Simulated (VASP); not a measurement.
## InGa3N4: single point with PBEsol

InGa3N4:

```
Ga N In
1.0
     3.53693    0.00000    0.00000
    -1.76846    3.06307    0.00000
     0.00000    0.00000   10.01057
Ga N In
3 4 1
Direct
  0.66667 0.33333 0.23724
  0.66667 0.33333 0.71202
  0.33333 0.66667 0.47463
  0.33333 0.66667 0.17866
  0.33333 0.66667 0.65344
  0.66667 0.33333 0.41605
  0.66667 0.33333 0.89083
  0.33333 0.66667 0.96186
```

* Program: VASP 6.6.1
* Task: single point
* Functional: PBEsol
* Potentials or basis: VASP PAW PBE potentials, release 64 (Ga_d, N, In_d)
* Cutoff: 520 eV
* k mesh: 6 × 6 × 2
* Occupations: fermi-dirac, width 0.05 eV
* Spin: no spin polarisation
* Dipole correction: no
* Further INCAR settings: ALGO = Normal; EDIFF = 1e-06; NBANDS = 46

```json
{
  "Pressure": "-7.1 GPa",
  "Largest force": "2.733 eV/Å",
  "Band gap on the k mesh": "0.63 eV"
}
```

Forces in eV/Å, atoms in the order of the input:
```
Ga   0.000  0.000 -2.733
Ga   0.000  0.000 -2.475
Ga   0.000  0.000 -2.644
N    0.000  0.000 -0.004
N    0.000  0.000  2.602
N    0.000  0.000  2.598
N    0.000  0.000  2.175
In   0.000  0.000  0.482
```

Stress tensor (GPa, compression positive):
```
-20.41   0.00   0.00
  0.00 -20.41   0.00
  0.00   0.00  19.61
```

Levels at points of the mesh, in eV from the valence-band top:
```csv
k point,band 34,band 35,band 36,band 37,band 38,band 39
"(0.00, 0.00, 0.00)",-0.08,0.00,0.00,0.63,2.25,2.80
"(0.50, 0.00, 0.00)",-1.35,-0.93,-0.54,3.57,3.70,4.14
"(0.00, 0.00, 0.50)",-0.28,-0.13,-0.13,1.81,2.11,2.47
"(0.50, 0.00, 0.50)",-1.05,-0.88,-0.81,3.61,3.70,3.80
```

It took 2.8 min on 1 thread of Intel(R) Xeon(R) Processor (Emerald Rapids) (shared host), peak memory 0.26 GiB.

Caveat: the stress differs along the axes, from -20 to 20 GPa; semilocal functionals underestimate gaps, and a narrow one can read as zero; the PAW data sets were made with another functional, which shifts forces and pressure a little; spin-orbit coupling is left out, which moves the levels of the heavy elements.
